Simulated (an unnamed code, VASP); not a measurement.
## AlGa3N4 in VASP and in the unnamed code

```
CELL_PARAMETERS angstrom
4.46763 0.00000 0.00000
0.00000 4.46763 0.00000
0.00000 0.00000 4.46763
ATOMIC_POSITIONS crystal
Al 0.00000 0.00000 0.00000
Ga 0.50000 0.50000 0.00000
Ga 0.50000 0.00000 0.50000
Ga 0.00000 0.50000 0.50000
N 0.75503 0.79064 0.20936
N 0.75503 0.24497 0.75503
N 0.24497 0.75503 0.75503
N 0.24497 0.24497 0.24497
```

Alike in both runs: task single point; functional PBEsol; k mesh 6 × 6 × 6; occupations gaussian, width 0.05 eV; no spin polarisation.

```csv
,VASP,unnamed code
version,VASP 6.6.1,unnamed code
potentials or method,"VASP PAW PBE potentials, release 64 (Al, Ga_d, N)","scalar-relativistic, plane waves, PAW"
plane-wave cutoff (eV),520,420
valence electrons in the cell,62,62
```

|  | VASP | unnamed code | unnamed code less VASP |
| --- | --- | --- | --- |
| gap on the k mesh at the Fermi level (eV) | 2.20 | 2.18 | -0.018 |
| least direct gap on the mesh (eV) | 2.20 | 2.18 | -0.018 |
| pressure (GPa) | 1.5 | 1.6 | +0.10 |
| traceless stress, the component that is largest in VASP (GPa) | -3.09 | -3.05 | +0.038 |
| rms of the force components (eV/Å) | 1.164 | 1.152 | -0.0127 |

VASP's potentials were made for PBE, not for PBEsol. Atom by atom the forces differ by 0.015 eV/Å (rms over components).

How long it took:

|  | VASP | unnamed code |
| --- | --- | --- |
| wall time | not given | 31 s |
| run on | 1 core | 2 threads |
| processor | AMD EPYC 9R45 (Zen 5) | Intel Xeon at 2.5 GHz (Skylake/Cascade Lake) |
| launch command | `mpirun -np 1 vasp_std > vasp.out` | `dft run input.yaml --threads 2 --pin off --max-ram 5120MiB --backend cpu --events-out ev --progress --plain --runs-dir out` |

Each run was timed once on a host shared with other jobs, which can slow it. A run may also have computed things that aren't shown. The unnamed code was a development build.
